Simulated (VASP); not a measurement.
The system is InSb.

```xyz
4
Lattice="5.9204 0.0000 0.0000 0.0000 5.9380 0.0000 0.0000 0.0000 3.2225" Properties=species:S:1:pos:R:3 pbc="T T T"
In    0.1406   -0.0119   -0.3727
In    3.0045    2.7590    3.0593
Sb   -0.0164    2.8691    0.8507
Sb    3.1384    0.0513    2.3761
```

| Quantity | Value |
| --- | --- |
| Program | VASP 6.6.1 |
| Task | relaxation of cell and atoms |
| Functional | PBE |
| Potentials or basis | VASP PAW PBE potentials, release 64 (In_d, Sb) |
| Cutoff | 600 eV |
| k mesh | 4 × 4 × 6 |
| Occupations | gaussian, width 0.1 eV |
| Spin | no spin polarisation |

At the start: pressure 1.4 GPa; volume 28.32 Å³/atom.

Problem. Where does the relaxation end?

Solution. Over 62 steps the energy falls by 87.9 meV/atom and the volume is 28.71 Å³/atom (+1.4 %); space group P1 (No. 1, to 0.1 Å) before, Pmmn (No. 59, to 0.1 Å).

The path:
```
step  energy change (eV)  largest force (eV/Å)  pressure (GPa)  volume (Å³)
   1              0.0000                1.3082            1.38       113.29
   3             -0.2685                0.2711           -1.34       118.16
   5             -0.2959                0.2323            0.20       114.21
   7             -0.3085                0.1968            0.32       113.66
   9             -0.3220                0.1484           -0.01       114.30
  11             -0.3310                0.1354           -0.01       114.57
  13             -0.3359                0.1146            0.21       114.04
  15             -0.3422                0.0733           -0.02       114.65
  17             -0.3461                0.0504           -0.20       115.24
  19             -0.3485                0.0448            0.16       114.41
  21             -0.3495                0.0327            0.00       114.72
  23             -0.3499                0.0290           -0.05       114.94
  25             -0.3503                0.0263           -0.04       114.89
  27             -0.3506                0.0219            0.03       114.74
  29             -0.3508                0.0211            0.04       114.74
  31             -0.3509                0.0172           -0.04       114.97
  33             -0.3512                0.0127            0.01       114.82
  35             -0.3514                0.0147            0.02       114.83
  37             -0.3515                0.0113           -0.01       114.87
  39             -0.3515                0.0080           -0.05       114.94
  41             -0.3515                0.0216            0.03       114.78
  43             -0.3515                0.0134            0.01       114.84
  45             -0.3516                0.0078            0.01       114.81
  47             -0.3516                0.0072            0.01       114.82
  49             -0.3516                0.0088           -0.02       114.90
  51             -0.3517                0.0064            0.00       114.73
  53             -0.3517                0.0055            0.06       114.69
  55             -0.3517                0.0041            0.06       114.72
  57             -0.3517                0.0039            0.01       114.80
  59             -0.3517                0.0046           -0.05       114.97
  61             -0.3517                0.0038           -0.02       114.88
  62             -0.3518                0.0031            0.00       114.83
```

Final structure:
```xyz
4
Lattice="6.1506 0.0005 -0.0021 0.0010 6.0721 -0.0043 -0.0002 0.0013 3.0746" Properties=species:S:1:pos:R:3 pbc="T T T"
In    0.1043    6.0035    2.9165
In    3.1520    2.9694    2.9702
Sb    0.0782    2.9669    0.5566
Sb    3.1787    6.0041    2.2583
```

Timing: the PBE cell relaxation behind this (4 atoms in its input) needed 58 min (wall time) on one MPI rank of Intel Xeon Platinum 8488C (Sapphire Rapids). Command: `mpirun -np 1 vasp_std > vasp.out`. The host was shared with other jobs.
